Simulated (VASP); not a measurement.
# NaI (Immm) in VASP: a series of runs

Aim: see how the results for NaI move with the level of theory and the settings. Levels: HSE06, PBE, r2SCAN. Tasks: single point.

Program: VASP 6.6.1. These are calculated values, not measurements. Logs are shortened: lines on timing, memory, paths and dates and some standing lists are left out, and cuts for length are marked.

## Step 1: The cell of the first run

It takes space group Immm (No. 71, orthorhombic). The conventional cell has a = 4.439 Å, b = 4.695 Å, c = 6.459 Å, α = 90.00°, β = 90.00°, γ = 90.00°. Na (site symmetry mmm) has 6 I at 3.23 Å within 4.2 Å. Within 4.2 Å of I (site symmetry mmm) lie 6 Na at 3.23 Å.

## Step 2: Single point, HSE06 (shear xy strain -5.6%)

Input file POSCAR:

```
NaI
1.0
   -0.0904295849      3.2296280330      3.2296280330
    3.2296280330     -0.0904295849      3.2296280330
    3.1391984481      3.1391984481      0.0000000000
Na I
1 1
Direct
    0.0000000000      0.0000000000      0.0000000000
    0.5000000000      0.5000000000      0.5000000000
```

Input file INCAR.step1:

```
SYSTEM = NaI
PREC = Accurate ; ENCUT = 520
EDIFF = 1E-5 ; ISMEAR = 0
SIGMA = 0.01 ; LREAL = .FALSE.
LASPH = .TRUE. ; NELM = 80
ALGO = Normal ; ISIF = 2
LWAVE = .TRUE. ; LCHARG = .FALSE.
NBANDS = 14 ; GGA = PE
KPAR = 2
```

Input file INCAR.step2:

```
SYSTEM = NaI
PREC = Accurate ; ENCUT = 520
EDIFF = 1E-6 ; ISMEAR = 0
SIGMA = 0.01 ; LREAL = .FALSE.
LASPH = .TRUE. ; NELM = 80
ALGO = Normal ; ISIF = 2
LWAVE = .FALSE. ; LCHARG = .FALSE.
GGA = PE ; LHFCALC = .TRUE.
HFSCREEN = 0.2079 ; PRECFOCK = Normal
NBANDS = 14 ; ISTART = 1
KPAR = 2
```

Input file KPOINTS:

```
Automatic mesh
0
G
  6 6 6
  0 0 0
```

Potentials or basis: VASP PAW PBE potentials, release 64 (Na_pv, I).

Started as:

```bash
$ cat potpaw_PBE.64/Na_pv/POTCAR potpaw_PBE.64/I/POTCAR > POTCAR
$ cp INCAR.step1 INCAR
$ mpirun -np 2 vasp_std > vasp.out
$ cp INCAR.step2 INCAR
$ mpirun -np 2 vasp_std > vasp.out
```

OUTCAR:

```text
SYSTEM = NaI
   PREC = Accurate
   ENCUT = 520
   EDIFF = 1E-6
   ISMEAR = 0
   LREAL = .FALSE.
   LASPH = .TRUE.
   NELM = 80
   ISIF = 2
   GGA = PE
   LHFCALC = .TRUE.
   HFSCREEN = 0.2079
   PRECFOCK = Normal
   ISTART = 1

 ion  position               nearest neighbor table
   1  0.000  0.000  0.000-
   2  0.500  0.500  0.500-

  LATTYP: Found a body centered orthorhombic cell.
 ALAT       =     4.4394970203
 B/A-ratio  =     1.0576131687
 C/A-ratio  =     1.4549522247

  Lattice vectors:

 A1 = (   0.0904295849,  -3.2296280330,  -3.2296280330)
 A2 = (  -0.0904295849,   3.2296280330,  -3.2296280330)
 A3 = (   3.2296280330,  -0.0904295849,   3.2296280330)

Analysis of symmetry for initial positions (statically):
=====================================================================
 Subroutine PRICEL returns:
 Original cell was already a primitive cell.

 Routine SETGRP: Setting up the symmetry group for a
 body centered orthorhombic supercell.

 Subroutine GETGRP returns: Found  8 space group operations
 (whereof  8 operations were pure point group operations)
 out of a pool of  8 trial point group operations.

The static configuration has the point symmetry D_2h.

Analysis of symmetry for dynamics (positions and initial velocities):
=====================================================================
 Subroutine PRICEL returns:
 Original cell was already a primitive cell.

 Routine SETGRP: Setting up the symmetry group for a
 body centered orthorhombic supercell.

 Subroutine GETGRP returns: Found  8 space group operations
 (whereof  8 operations were pure point group operations)
 out of a pool of  8 trial point group operations.

The dynamic configuration has the point symmetry D_2h.

 Subroutine INISYM returns: Found  8 space group operations
 (whereof  8 operations are pure point group operations),
 and found     1 'primitive' translations

----------------------------------------------------------------------------------------

                                     Primitive cell

  volume of cell :      67.3204

  direct lattice vectors                    reciprocal lattice vectors
    -0.090429585  3.229628033  3.229628033    -0.150599796  0.150599796  0.154816590
     3.229628033 -0.090429585  3.229628033     0.150599796 -0.150599796  0.154816590
     3.139198448  3.139198448  0.000000000     0.159276327  0.159276327 -0.154816590

  length of vectors
     4.568278885  4.568278885  4.439497020     0.263303577  0.263303577  0.273324118

  position of ions in fractional coordinates (direct lattice)
     0.000000000  0.000000000  0.000000000
     0.500000000  0.500000000  0.500000000

  ion indices of the primitive-cell ions
   primitive index   ion index
                 1           1
                 2           2

----------------------------------------------------------------------------------------

 KPOINTS: Automatic mesh

Automatic generation of k-mesh.
 Grid dimensions read from file:
 generate k-points for:    6    6    6

 Generating k-lattice:

  Cartesian coordinates                     Fractional coordinates (reciprocal lattice)
    -0.025099966  0.025099966  0.025802765     0.166666667 -0.000000000  0.000000000
     0.025099966 -0.025099966  0.025802765    -0.000000000  0.166666667  0.000000000
     0.026546055  0.026546055 -0.025802765     0.000000000  0.000000000  0.166666667

  Length of vectors
     0.043883930  0.043883930  0.045554020

  Shift w.r.t. Gamma in fractional coordinates (k-lattice)
     0.000000000  0.000000000  0.000000000

 Subroutine IBZKPT returns following result:
 ===========================================

 Found     46 irreducible k-points:

 Following reciprocal coordinates:
            Coordinates               Weight
  0.000000  0.000000  0.000000      1.000000
  0.166667  0.000000  0.000000      4.000000
  0.333333 -0.000000  0.000000      4.000000
  0.500000 -0.000000  0.000000      2.000000
  0.166667  0.166667  0.000000      2.000000
  0.333333  0.166667  0.000000      4.000000
[... 16 lines left out ...]
 -0.166667  0.333333  0.166667      4.000000
  0.500000  0.500000  0.166667      4.000000
 [... further k-points ...]
   k-points           NKPTS =     46   k-points in BZ     NKDIM =    216   number of bands    NBANDS=     14
   number of dos      NEDOS =    301   number of ions     NIONS =      2
   total plane-waves  NPLWV =  46656
   dimension x,y,z NGX =    36 NGY =   36 NGZ =   36
   dimension x,y,z NGXF=    72 NGYF=   72 NGZF=   72
   ions per type =               1   1
   NGX,Y,Z   is equivalent  to a cutoff of  13.10, 13.10, 13.48 a.u.
   NGXF,Y,Z  is equivalent  to a cutoff of  26.20, 26.20, 26.96 a.u.
 SYSTEM =  NaI
   PREC   = accura    normal or accurate (medium, high low for compatibility)
   ISTART =      1    job   : 0-new  1-cont  2-samecut
   ICHARG =      0    charge: 1-file 2-atom 10-const
   ISPIN  =      1    spin polarized calculation?
   LNONCOLLINEAR =      F non collinear calculations
   LSORBIT =      F    spin-orbit coupling
   LASPH  =      T    aspherical Exc in radial PAW
   ENCUT  =  520.0 eV  38.22 Ry    6.18 a.u.   8.49  8.49  8.25*2*pi/ulx,y,z
   NELM   =     80;   NELMIN=  2; NELMDL=  0     # of ELM steps
   EDIFF  = 0.1E-05   stopping-criterion for ELM
   LREAL  =      F    real-space projection
   EDIFFG = 0.1E-04   stopping-criterion for IOM
   NSW    =      0    number of steps for IOM
   IBRION =     -1    ionic relax: 0-MD 1-quasi-New 2-CG
   NFREE  =      0    steps in history (QN), initial steepest desc. (CG)
   ISIF   =      2    stress and relaxation
   ISYM   =      3    0-nonsym 1-usesym 2-fastsym
   POTIM  = 0.5000    time-step for ionic-motion
   TEBEG  =    0.0;   TEEND  =   0.0 temperature during run
   PSTRESS=    0.0 pullay stress
   NELECT =      14.0000    total number of electrons
   NUPDOWN=      -1.0000    fix difference up-down
   EMIN   =  10.00;   EMAX   =-10.00  energy-range for DOS
   EFERMI =   0.00;   METHOD = LEGACY
   ISMEAR =     0;   SIGMA  =   0.01  broadening in eV -4-tet -1-fermi 0-gaus
   EFERMI_NEDOS =   21; number of points for ismear=-14 and -15
   IALGO  =     38    algorithm
   IMIX   =      1    mixing-type and parameters
     AMIX     =   0.40;   BMIX     =  1.00
     AMIX_MAG =   1.60;   BMIX_MAG =  1.00
  volume/ion in A,a.u.               =      33.66       227.15
  Fermi-wavevector in a.u.,A,eV,Ry     =   0.969918  1.832880 12.799569  0.940742
  Thomas-Fermi vector in A             =   2.100011
   LORBIT       =      0    0 simple, 1 ext, 2 COOP (PROOUT), +10 PAW based schemes
   GGA     = PE    functional components
   LHFCALC =     T    Hartree Fock is set to
   PRECFOCK=normal    Normal, Fast or Accurate (Low or Medium for compatibility)
   ENCUT4O =  -1.0   cutoff for four orbital integrals eV
   NKREDX  =     1    reduce k-point grid by
   NKREDY  =     1    reduce k-point grid by
   NKREDZ  =     1    reduce k-point grid by
   AEXX    =    0.2500 exact exchange contribution
   HFSCREEN=    0.2079 screening length (either q_TF or 0.3 A-1)
   HFSCREENC=   0.2079 screening length for correlation (either q_TF or 0.3 A-1)
   ENCUTFOCK=  -1.0 apply spherical cutoff to Coloumb kernel
   IVDW    =     0    specifies the selected vdW correction
   LEPSILON=     F    determine dielectric tensor
   LRPA    =     F    only Hartree local field effects (RPA)
 non-spin polarized calculation
 Gauss-broadening in eV      SIGMA  =   0.01
  energy-cutoff  :      520.00
  volume of cell :       67.32
 maximum number of plane-waves:      1841
 NGX is ok and might be reduce to    36

 number of electron      14.0000001 magnetization

 Free energy of the ion-electron system (eV)
  ---------------------------------------------------
  ext. energy  EPLUGINS =         0.00000000
  ---------------------------------------------------
  free energy    TOTEN  =        -6.25476290 eV

  energy without entropy =       -6.25476290  energy(sigma->0) =       -6.25476290

 E-fermi :   0.4272     XC(G=0):  -6.4826

 val. band max:        0.2828784145   @ k =   0.0000   0.0000   0.0000
 cond. band min:       4.8024296168   @ k =   0.0000   0.0000   0.0000
 fundamental gap:      4.5195512023
 Fermi energy:         0.4272381091

 k-point     1 :       0.0000    0.0000    0.0000
  band No.  band energies     occupation
      1     -24.6459      2.00000
      2     -24.6432      2.00000
      3     -24.6409      2.00000
      4     -11.8372      2.00000
      5       0.0247      2.00000
      6       0.1395      2.00000
      7       0.2829      2.00000
      8       4.8024      0.00000
      9       8.8353      0.00000
     10       9.1716      0.00000
     11       9.5002      0.00000
     12      11.1100      0.00000
     13      11.1381      0.00000
     14      11.6773      0.00000

 k-point     2 :       0.1667    0.0000    0.0000
  band No.  band energies     occupation
      1     -24.6459      2.00000
      2     -24.6438      2.00000
      3     -24.6415      2.00000
      4     -11.7576      2.00000
      5      -0.6810      2.00000
      6       0.0366      2.00000
      7       0.2012      2.00000
      8       5.6259      0.00000
      9       8.5391      0.00000
     10       9.2711      0.00000
     11       9.6653      0.00000
     12      10.5464      0.00000
     13      10.7728      0.00000
     14      12.2896      0.00000
[... 343 lines left out ...]
      1     -24.6471      2.00000
      2     -24.6450      2.00000
      3     -24.6437      2.00000
      4     -11.4781      2.00000
      5      -1.6317      2.00000
      6      -0.8732      2.00000
      7      -0.3350      2.00000
      8       7.2244      0.00000
      9       7.9702      0.00000
     10       8.4439      0.00000
     11      10.4133      0.00000
     12      11.6101      0.00000
     13      13.1844      0.00000
     14      14.0370      0.00000

 k-point    24 :       0.5000    0.5000    0.1667
  band No.  band energies     occupation
      1     -24.6483      2.00000
      2     -24.6465      2.00000
      3     -24.6423      2.00000
      4     -11.4002      2.00000
      5      -1.7595      2.00000
      6      -0.7846      2.00000
      7      -0.7140      2.00000
      8       6.0940      0.00000
      9       7.5368      0.00000
     10       9.8950      0.00000
     11      10.7653      0.00000
     12      12.3552      0.00000
     13      13.9680      0.00000
     14      14.6470      0.00000

 [... further k-points ...]

------------------------ aborting loop because EDIFF is reached ----------------------------------------

  FORCE on cell =-STRESS in cart. coord.  units (eV):
  Direction    XX          YY          ZZ          XY          YZ          ZX
  --------------------------------------------------------------------------------------
  -------------------------------------------------------------------------------------
  Total        0.1062852      0.1062852      0.0860463      0.1802385      0.0000000      0.0000000
  in kB        2.5295116      2.5295116      2.0478390      4.2895441      0.0000000      0.0000000
  external PRESSURE =       2.3689541 kB  Pullay stress =       0.0000000 kB

 VOLUME and BASIS-vectors are now :
 -----------------------------------------------------------------------------
  energy-cutoff  :      520.00
  volume of cell :       67.32
      direct lattice vectors                 reciprocal lattice vectors
    -0.090429585  3.229628033  3.229628033    -0.150599796  0.150599796  0.154816590
     3.229628033 -0.090429585  3.229628033     0.150599796 -0.150599796  0.154816590
     3.139198448  3.139198448  0.000000000     0.159276327  0.159276327 -0.154816590

 POSITION                                       TOTAL-FORCE (eV/Angst)
 -----------------------------------------------------------------------------------
      0.00000      0.00000      0.00000         0.000000      0.000000     -0.000000
      3.13920      3.13920      3.22963         0.000000      0.000000      0.000000
 -----------------------------------------------------------------------------------
    total drift:                                0.000000      0.000000      0.000001

  FREE ENERGIE OF THE ION-ELECTRON SYSTEM (eV)
  ---------------------------------------------------
  free  energy   TOTEN  =        -6.2547629023 eV

  energy  without entropy=       -6.2547629023  energy(sigma->0) =       -6.25476290
```

It took 56 min on 2 MPI ranks of Intel Xeon Platinum 8259CL at 2.50GHz (Skylake/Cascade Lake), shared host; peak memory 0.36 GiB.

What came out:

```
Free energy            : -6.2548 eV
Pressure               : 0.2 GPa
Band gap on the k mesh : 4.52 eV
```

Levels at points of the mesh, in eV from the valence-band top:
```
           k point  band 3  band 4  band 5  band 6  band 7  band 8  band 9  band 10  band 11  band 12
(0.00, 0.00, 0.00)  -24.92  -12.12   -0.26   -0.14    0.00    4.52    8.55     8.89     9.22    10.83
(0.50, 0.00, 0.00)  -24.93  -11.78   -2.52   -0.43   -0.31    6.01    8.40     8.71     9.84    11.37
(0.50, 0.50, 0.00)  -24.93  -11.67   -2.21   -1.13   -0.76    5.35    6.42    10.99    12.40    12.67
(0.00, 0.00, 0.50)  -24.92  -11.73   -2.47   -0.56   -0.47    5.85    8.13     8.43     9.98    11.35
(0.50, 0.00, 0.50)  -24.93  -11.66   -2.21   -0.95   -0.95    5.40    6.36    10.89    12.51    12.59
```

Caveat: the cell differs from its parent crystal (shear xy strain -5.6%); the PAW data sets were made with another functional, which shifts forces and pressure a little; spin-orbit coupling is left out, which moves the levels of the heavy elements.

## Step 3: Single point, PBE (shear xy strain -5.6%)

Input file INCAR:

```
PREC     = Accurate       # precision mode
ENCUT    = 520            # plane-wave cutoff, eV
EDIFF    = 1E-6           # SCF threshold, eV
ISMEAR   = -1             # smearing method
SIGMA    = 0.02           # smearing width, eV
LREAL    = False          # projectors in reciprocal space
LASPH    = True           # aspherical terms in the spheres
NELM     = 60             # most SCF steps
ALGO     = Normal         # electronic algorithm
ISIF     = 2              # what is computed and relaxed
LWAVE    = False          # write WAVECAR
LCHARG   = False          # write CHGCAR
GGA      = PE             # functional
NBANDS   = 14             # bands
```

Input file KPOINTS:

```
regular mesh
0
Gamma
  8 8 8
```

POSCAR is that of step 2.

Potentials or basis: VASP PAW PBE potentials, release 64 (Na_pv, I).

Started as:

```bash
$ cat potpaw_PBE.64/Na_pv/POTCAR potpaw_PBE.64/I/POTCAR > POTCAR
$ mpirun -np 1 vasp_std > vasp.out
```

Wall time 41 s (1 thread of AMD EPYC 9R45 (Zen 5), shared host); peak memory 0.22 GiB.

It converged, with:

| Quantity | Value |
| --- | --- |
| Free energy | -5.3788 eV |
| Pressure | 0.6 GPa |
| Band gap on the k mesh | 3.52 eV |

Stress tensor (GPa, compression positive):
```
0.57 0.41 0.00
0.41 0.57 0.00
0.00 0.00 0.52
```

Levels at points of the mesh, in eV from the valence-band top:
```
           k point  band 5  band 6  band 7  band 8  band 9  band 10
(0.00, 0.00, 0.00)   -0.25   -0.14    0.00    3.52    7.49     7.81
(0.50, 0.00, 0.00)   -2.36   -0.40   -0.29    5.03    7.31     7.61
(0.50, 0.50, 0.00)   -2.05   -1.05   -0.70    4.32    5.47     9.78
(0.00, 0.00, 0.50)   -2.31   -0.52   -0.44    4.89    7.06     7.34
(0.50, 0.00, 0.50)   -2.06   -0.88   -0.88    4.37    5.41     9.69
```

Caveat: the cell differs from its parent crystal (shear xy strain -5.6%); spin-orbit coupling is left out, which moves the levels of the heavy elements.

## Step 4: Single point, r2SCAN (shear xy strain -5.6%)

POSCAR is that of step 3.

Input file INCAR.step1:

```
  PREC = Accurate
  ENCUT = 520
  ISMEAR = 0
  SIGMA = 0.01
  LREAL = False
  LASPH = True
  NELM = 60
  NBANDS = 14
  GGA = PE
  ALGO = Normal
  EDIFF = 1E-4
  LWAVE = True
  LCHARG = False
```

Input file INCAR.step2:

```
  PREC = Accurate
  ENCUT = 520
  EDIFF = 1E-6
  ISMEAR = 0
  SIGMA = 0.01
  LREAL = False
  LASPH = True
  NELM = 60
  ALGO = Normal
  ISIF = 2
  LWAVE = False
  LCHARG = True
  METAGGA = R2SCAN
  LMIXTAU = True
  LELF = True
  LVHAR = True
  NBANDS = 14
  ISTART = 1
```

Input file KPOINTS:

```
Automatic mesh
0
Gamma
  8 8 8
```

Started as:

```bash
$ cat potpaw_PBE.64/Na_pv/POTCAR potpaw_PBE.64/I/POTCAR > POTCAR
$ cp INCAR.step1 INCAR
$ mpirun -np 1 vasp_std > vasp.out
$ cp INCAR.step2 INCAR
$ mpirun -np 1 vasp_std > vasp.out
```

It took 3.2 min on 1 thread of AMD EPYC 9R45 (Zen 5), shared host; peak memory 0.24 GiB.

The run converged. Its results:

```
Free energy            : -31.0804 eV
Pressure               : 0.0 GPa
Band gap on the k mesh : 4.31 eV
```

Stress tensor (GPa, compression positive):
```
-0.02  0.48  0.00
 0.48 -0.02  0.00
 0.00  0.00 -0.07
```

Levels at points of the mesh, in eV from the valence-band top:
```tsv
k point	band 3	band 4	band 5	band 6	band 7	band 8	band 9	band 10	band 11	band 12
(0.00, 0.00, 0.00)	-23.38	-11.50	-0.26	-0.14	0.00	4.31	8.03	8.36	8.67	10.20
(0.50, 0.00, 0.00)	-23.39	-11.18	-2.37	-0.42	-0.30	5.64	7.94	8.24	9.58	10.96
(0.50, 0.50, 0.00)	-23.39	-11.08	-2.09	-1.08	-0.72	5.03	5.95	10.64	12.08	12.09
(0.00, 0.00, 0.50)	-23.38	-11.13	-2.32	-0.55	-0.46	5.47	7.67	7.95	9.74	10.92
(0.50, 0.00, 0.50)	-23.39	-11.07	-2.10	-0.91	-0.90	5.10	5.88	10.53	11.97	12.19
```

Caveat: the cell differs from its parent crystal (shear xy strain -5.6%); the PAW data sets were made with another functional, which shifts forces and pressure a little; spin-orbit coupling is left out, which moves the levels of the heavy elements.

## Step 5: Summary

```tsv
level	k mesh	smearing	grid for exact exchange (PRECFOCK)	share of exact exchange	screening parameter	gap on the mesh (eV)	pressure (GPa)
HSE06	6 × 6 × 6	gaussian 0.01 eV	Normal	0.25	0.2079 1/Å	4.52	0.2
PBE	8 × 8 × 8	fermi-dirac 0.02 eV	-	-	-	3.52	0.6
r2SCAN	8 × 8 × 8	gaussian 0.01 eV	-	-	-	4.31	0.0
```

Alike in all rows: task single point; potentials or basis VASP PAW PBE potentials, release 64 (Na_pv, I); no spin polarisation; cell as given; cutoff (eV) 520.

Caveats: spin-orbit coupling is left out, which moves the levels of the heavy elements; the PAW data sets were made with another functional, which shifts forces and pressure a little (at least some runs).

Total energies depend on the potentials used, so only differences within one code and one set of settings carry meaning.
